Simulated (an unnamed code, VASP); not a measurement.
Al3Pt2: VASP beside the unnamed code

```
CELL_PARAMETERS angstrom
4.20714 0.00000 0.00000
-2.10357 3.64349 0.00000
0.00000 0.00000 5.18896
ATOMIC_POSITIONS crystal
Al 0.00000 0.00000 0.00000
Al 0.33333 0.66667 0.64683
Al 0.66667 0.33333 0.35317
Pt 0.33333 0.66667 0.16613
Pt 0.66667 0.33333 0.83387
```

Alike in both runs: task single point; functional r2SCAN; k mesh 6 × 6 × 4; occupations gaussian, width 0.1 eV; no spin polarisation.

|  | VASP | unnamed code |
| --- | --- | --- |
| version | VASP 6.6.1 | unnamed code |
| potentials or method | VASP PAW PBE potentials, release 64 (Al, Pt) | scalar-relativistic, plane waves, PAW |
| plane-wave cutoff (eV) | 550 | 500 |
| valence electrons in the cell | 29 | 45 |

|  | VASP | unnamed code | unnamed code less VASP |
| --- | --- | --- | --- |
| gap on the k mesh at the Fermi level (eV) | none | none | - |
| pressure (GPa) | 0.2 | 0.4 | +0.21 |
| traceless stress, the component that is largest in VASP (GPa) | -0.44 | -0.47 | -0.023 |
| rms of the force components (eV/Å) | 0.018 | 0.010 | -0.0076 |

VASP's potentials were made for PBE, not for r2SCAN. Atom by atom the forces differ by 0.008 eV/Å (rms over components). A gap of «none» marks a metal or a gap that the smearing closes. VASP's potentials hold 29 valence electrons a cell and the unnamed code's 45, so a difference there can come from the potentials and not from the codes.

Spin-orbit coupling is off throughout.

Time and hardware:

- unnamed code: 23 s of wall time on 2 threads of an Intel Xeon at 2.5 GHz (Skylake/Cascade Lake), started by `dft run input.yaml --threads 2 --pin off --max-ram 5120MiB --backend cpu --events-out ev --progress --plain --runs-dir out`.

Each time is that of a single run on a shared host, so it is rough. A run may also have computed things that aren't shown. The unnamed code was a development build.
